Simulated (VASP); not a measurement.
TaSe2F: single point with PBE

The system is TaSe2F.

```
Ta Se F
1.0
     5.00243    0.00000    0.00000
     0.00000    5.00243    0.00000
     0.00000    0.00000    4.10061
Ta Se F
1 2 1
Direct
  0.50000 0.50000 0.00000
  0.00000 0.50000 0.00000
  0.50000 0.00000 0.00000
  0.50000 0.50000 0.50000
```

```
Program                 : VASP 6.6.1
Task                    : single point
Functional              : PBE
Potentials or basis     : VASP PAW PBE potentials, release 64 (Ta_pv, Se, F)
Cutoff                  : 520 eV
k mesh                  : 10 × 10 × 12
Occupations             : gaussian, width 0.1 eV
Spin                    : no spin polarisation
Dipole correction       : no
k mesh for the DOS      : 15 × 15 × 18
Occupations for the DOS : tetrahedron
Further INCAR settings  : ALGO = Normal; EDIFF = 1e-07
```

* Valence electrons inside the program's atomic spheres: Ta 8.68; Se 3.87; F 6.11

Levels at points of the mesh, in eV from the Fermi level:
```tsv
k point	band 12	band 13	band 14	band 15	band 16	band 17	band 18	band 19
(0.00, 0.00, 0.00)	-1.37	-0.85	-0.55	-0.55	-0.42	-0.37	-0.37	1.39
(0.00, 0.00, 0.50)	-3.04	-1.63	-0.75	-0.43	-0.43	0.90	0.90	1.47
```

Wall time 6.3 min on 1 thread of Intel(R) Xeon(R) 6975P-C (Granite Rapids), on a shared host, peak memory 0.79 GiB.

Caveat: spin-orbit coupling is left out, which moves the levels of the heavy elements.
